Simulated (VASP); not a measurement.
Input of a VASP 6.6.1 run:

Contents of INCAR:

```
ALGO     = Normal         # electronic algorithm
DIPOL    = 0.5 0.5 0.500
EDIFF    = 1E-6           # SCF threshold, eV
ENCUT    = 410            # plane-wave cutoff, eV
GGA      = PE             # functional
GGA_COMPAT= F            
IDIPOL   = 3            
ISIF     = 2              # what is computed and relaxed
ISMEAR   = 0              # smearing method
IVDW     = 12             # dispersion correction
LASPH    = T              # aspherical terms in the spheres
LCHARG   = F              # write CHGCAR
LDIPOL   = T            
LREAL    = F              # projectors in reciprocal space
LWAVE    = F              # write WAVECAR
NBANDS   = 16             # bands
NELM     = 120            # most SCF steps
NELMDL   = -8           
PREC     = Accurate       # precision mode
SIGMA    = 0.1            # smearing width, eV
```

The input KPOINTS:

```
k-points
0
Gamma
  12 12 1
```

The input POSCAR:

```
SiGe
1.0
    4.0270000000      0.0000000000      0.0000000000
   -2.0135000000      3.4874843011      0.0000000000
    0.0000000000      0.0000000000     28.0000000000
Si Ge
1 1
Direct
    0.3333333333      0.6666666667      0.5178571429
    0.6666666667      0.3333333333      0.4821428571
```

Potentials or basis: VASP PAW PBE potentials, release 64 (Si, Ge_d).

Command:

```bash
$ cat potpaw_PBE.64/Si/POTCAR potpaw_PBE.64/Ge_d/POTCAR > POTCAR
$ mpirun -np 1 vasp_std > vasp.out
```

Task: Estimate the band gap on the k mesh.

Result: Zero (bands 9 and 10 overlap by 0.42 eV).

Task: Estimate the largest force.

Result: 1.766 eV/Å.

Task: What does it give for the dispersion energy per atom?

Result: -0.164 eV.

Forces on the atoms (eV/Å):
```
Si   0.000  0.000 -1.766
Ge   0.000  0.000  1.766
```

The PBE+D3(BJ) single point behind this (2 atoms in its input) took 2.4 min of wall time on one MPI rank of Intel Xeon (Emerald Rapids). The host was shared with other jobs.
